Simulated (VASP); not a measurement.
# H6C3O2 in VASP: notebook, part 2 of 2

VASP 6.6.1. Earlier steps stand in the parts before.

## Step 4: Single point, PBE+D3(BJ)

INCAR reads:

```
SYSTEM = H6C3O2
PREC = Accurate
ENCUT = 520
EDIFF = 1E-6
ISMEAR = -1
SIGMA = 0.05
LREAL = Auto
LASPH = .TRUE.
NELM = 120
ALGO = Normal
ISIF = 2
LWAVE = .FALSE.
LCHARG = .FALSE.
GGA = PE
IVDW = 12
NBANDS = 67
GGA_COMPAT = .FALSE.
```

KPOINTS reads:

```
Automatic mesh
0
G
  1 1 1
  0 0 0
```

POSCAR reads:

```
H6C3O2
1.0
    7.9973950000      0.0000000000      0.0000000000
    0.0000000000      7.9973950000      0.0000000000
    0.0000000000      0.0000000000      7.9973950000
O C H
6 9 18
Direct
    0.4576615260      0.7348267780      0.3462002315
    1.0745248922      0.7784909961      0.2171582121
    0.5356244127      0.2956962861      0.5543179998
    0.7968969896      0.1060595356      0.9524226326
    0.5246583419      0.9026939397      0.7942086142
    0.6070976862      0.3661692339      0.0063895806
    0.5574565218      0.7247234881      0.4486836026
    0.9390182678      0.7793287689      0.2594844946
    0.4120591768      0.2294247064      0.5704482522
    1.0575318588      0.1100358304      0.8023362607
    0.8806742696      0.1933504597      0.8156530970
    0.3203042991      0.6774330891      0.8316833169
    0.5019759559      0.7442673521      0.8764478933
    0.4260637370      0.1872484728      0.1554006023
    0.4762050643      0.3710208137      0.1225524061
    0.7055922585      0.1877361316      0.9889470259
    0.8942036751      0.3272815711      0.8415115172
    0.8066251573      0.1774702888      0.7031289564
    1.1294927911      0.1408208548      0.6884616803
    1.1341067935      0.1710431959      0.9096712117
    1.0450152831     -0.0239953135      0.8133523479
    0.6389205485      0.9362923802      0.8222302387
    0.5217824054      0.7646489888      1.0060025796
    0.6208521650      0.6709934923      0.8340340823
    0.3147900035      0.5492413467      0.8701458412
    0.2319755370      0.7644364196      0.8968920505
    0.3027360784      0.6836226046      0.6975646445
    0.6233029630      0.4774179592     -0.0444269665
    0.3680073324      0.4557358990      0.0815265471
    0.5225326497      0.4184487574      0.2367896046
    0.3208419742      0.1729063026      0.2499939043
    0.3743594008      0.1101483671      0.0516168077
    0.5340989160      0.1213770234      0.2039038962
```

Potentials or basis: VASP PAW PBE potentials, release 64 (O, C, H).

Command:

```console
$ cat potpaw_PBE.64/O/POTCAR potpaw_PBE.64/C/POTCAR potpaw_PBE.64/H/POTCAR > POTCAR
$ mpirun -np 1 vasp_gam > vasp.out
```

OUTCAR:

```text
SYSTEM = H6C3O2
   PREC = Accurate
   ENCUT = 520
   EDIFF = 1E-6
   ISMEAR = -1
   LREAL = Auto
   LASPH = .TRUE.
   NELM = 120
   ISIF = 2
   GGA = PE
   IVDW = 12
 IVDW          = 12

 ion  position               nearest neighbor table
   1  0.458  0.735  0.346-   7 1.15
   2  0.075  0.778  0.217-   8 1.14
   3  0.536  0.296  0.554-   9 1.13
   4  0.797  0.106  0.952-  16 1.02  11 1.46
   5  0.525  0.903  0.794-  22 0.98  13 1.44
   6  0.607  0.366  0.006-  28 0.99  15 1.40
   7  0.557  0.725  0.449-   1 1.15
[... 325 lines left out ...]
  -------------------------------------------------------------------------------------
  Total      -4.19113    -2.58480     3.22140     0.81491    -0.95995    -1.21272
  in kB     -13.12791    -8.09639    10.09042     2.55256    -3.00686    -3.79861
  external pressure =       -3.71 kB  Pullay stress =        0.00 kB

 VOLUME and BASIS-vectors are now :
 -----------------------------------------------------------------------------
  energy-cutoff  :      520.00
  volume of cell :      511.50
      direct lattice vectors                 reciprocal lattice vectors
     7.997395000  0.000000000  0.000000000     0.125040716  0.000000000  0.000000000
     0.000000000  7.997395000  0.000000000     0.000000000  0.125040716  0.000000000
     0.000000000  0.000000000  7.997395000     0.000000000  0.000000000  0.125040716

 POSITION                                       TOTAL-FORCE (eV/Angst)
 -----------------------------------------------------------------------------------
      3.66010      5.87670      2.76870         0.104388      0.114313      0.111380
      0.59601      6.22590      1.73670         0.875108      0.009977     -0.262896
      4.28360      2.36480      4.43310         1.628674      0.864902     -0.137672
      6.37310      0.84820      7.61690        -0.657197      0.942448     -0.152998
      4.19590      7.21920      6.35160        -0.263923     -0.041182     -0.099776
      4.85520      2.92840      0.05110         0.453211      1.002477     -1.200841
[... 25 lines left out ...]
      2.99390      0.88090      0.41280         0.512414      0.727869     -0.228363
      4.27140      0.97070      1.63070         0.360456     -0.272479      0.246728
 -----------------------------------------------------------------------------------
    total drift:                                0.002129     -0.011047      0.006112

  FREE ENERGIE OF THE ION-ELECTRON SYSTEM (eV)
  ---------------------------------------------------
  free  energy   TOTEN  =      -185.7031489607 eV

  energy  without entropy=     -185.7031489607  energy(sigma->0) =     -185.70314896
```

OSZICAR:

```text
N       E                     dE             d eps       ncg     rms          rms(c)
DAV:   1     0.788182286575E+03    0.78818E+03   -0.42697E+04   134   0.117E+03
DAV:   2    -0.841039069633E+02   -0.87229E+03   -0.83691E+03   188   0.279E+02
DAV:   3    -0.197778559358E+03   -0.11367E+03   -0.11288E+03   164   0.110E+02
DAV:   4    -0.200704758240E+03   -0.29262E+01   -0.29174E+01   164   0.204E+01
DAV:   5    -0.200765550103E+03   -0.60792E-01   -0.60711E-01   180   0.279E+00    0.235E+01
DAV:   6    -0.187242291105E+03    0.13523E+02   -0.28123E+01   164   0.191E+01    0.117E+01
DAV:   7    -0.185101737248E+03    0.21406E+01   -0.42366E+00   172   0.793E+00    0.606E+00
DAV:   8    -0.184616576816E+03    0.48516E+00   -0.88074E-01   164   0.403E+00    0.227E+00
DAV:   9    -0.184530595147E+03    0.85982E-01   -0.11795E-01   172   0.165E+00    0.573E-01
DAV:  10    -0.184526025011E+03    0.45701E-02   -0.41137E-02   172   0.915E-01    0.324E-01
DAV:  11    -0.184524934758E+03    0.10903E-02   -0.76618E-03   148   0.457E-01    0.139E-01
DAV:  12    -0.184523827528E+03    0.11072E-02   -0.34503E-03   164   0.341E-01    0.862E-02
DAV:  13    -0.184523945678E+03   -0.11815E-03   -0.25957E-03   140   0.234E-01    0.614E-02
DAV:  14    -0.184523919697E+03    0.25981E-04   -0.56739E-04   156   0.108E-01    0.256E-02
DAV:  15    -0.184523913934E+03    0.57632E-05   -0.18343E-04   140   0.571E-02    0.226E-02
DAV:  16    -0.184523903697E+03    0.10237E-04   -0.72006E-05   156   0.363E-02    0.750E-03
DAV:  17    -0.184523903371E+03    0.32654E-06   -0.12618E-05   140   0.145E-02    0.341E-03
DAV:  18    -0.184523903244E+03    0.12607E-06   -0.15794E-06   140   0.621E-03
   1 F= -.18570315E+03 E0= -.18570315E+03  d E =-.309290E-10
```

stdout:

```text
POSCAR found type information on POSCAR O C H
 POSCAR found :  3 types and      33 ions
 scaLAPACK will be used
 LDA part: xc-table for (Slater+PW92), standard interpolation
 POSCAR, INCAR and KPOINTS ok, starting setup
 FFT: planning ... GRIDC
 FFT: planning ... GRID_SOFT
 FFT: planning ... GRID
 WAVECAR not read
 entering main loop
```

It took 2.3 min on 1 thread of Intel Xeon 8259CL, shared host; peak memory 0.45 GiB.

Results:

```
Free energy                : -185.7031 eV
Pressure                   : -0.4 GPa
Largest force              : 2.628 eV/Å
Band gap on the k mesh     : 3.67 eV
Dispersion energy per atom : -0.036 eV
```

Forces in eV/Å, atoms in the order of the input:
```
O    0.104  0.114  0.111
O    0.875  0.010 -0.263
O    1.629  0.865 -0.138
O   -0.657  0.942 -0.153
O   -0.264 -0.041 -0.100
O    0.453  1.002 -1.201
C   -0.054 -0.049 -0.078
C   -0.884  0.021  0.218
C   -1.561 -0.822  0.196
C    0.111  2.327  0.951
C    1.110 -1.396  0.542
C    1.990  1.540  0.757
C    0.433 -0.110 -2.185
C   -1.739 -0.157  0.399
C   -2.256 -0.959 -0.377
H    1.053 -0.805 -0.463
H   -0.060  0.154  0.104
H   -0.168 -0.001 -0.579
H   -0.429 -0.051  0.066
H   -0.718 -1.231 -1.025
H    0.103 -0.460  0.230
H    0.040  0.554  0.178
H   -0.270 -0.056  1.585
H   -1.585 -0.230  0.151
H   -0.552 -0.697  0.336
H    0.270 -0.774 -0.332
H   -0.083  0.111 -0.418
H    0.029 -0.507  0.173
H    0.877 -0.953  0.274
H    0.386  0.717  1.390
H    0.943  0.488 -0.371
H    0.512  0.728 -0.228
H    0.360 -0.272  0.247
```

Levels at points of the mesh, in eV from the valence-band top:
```csv
k point,band 42,band 43,band 44,band 45,band 46,band 47,band 48,band 49
"(0.00, 0.00, 0.00)",-1.53,-1.04,-0.25,0.00,3.67,3.79,3.90,3.96
```

Caveat: the k points lie up to 0.79 Å⁻¹ apart; the atoms stand as in a frame of molecular dynamics.

## Step 5: Summary

| cell | gap on the mesh (eV) | pressure (GPa) | largest force (eV/Å) |
| --- | --- | --- | --- |
| as given, atomic positions A | 3.33 | -0.2 | 3.46 |
| as given, atomic positions B | 3.63 | 0.8 | 5.27 |
| as given, atomic positions C | 3.67 | -0.4 | 2.63 |

Alike in all rows: task single point; level PBE+D3(BJ); potentials or basis VASP PAW PBE potentials, release 64 (O, C, H); no spin polarisation; k mesh 1 × 1 × 1; cutoff (eV) 520; smearing fermi-dirac 0.05 eV.

Caveats: all runs use coarse meshes; the atoms stand as in a frame of molecular dynamics (at least some runs).

Total energies depend on the potentials used, so only differences within one code and one set of settings carry meaning.
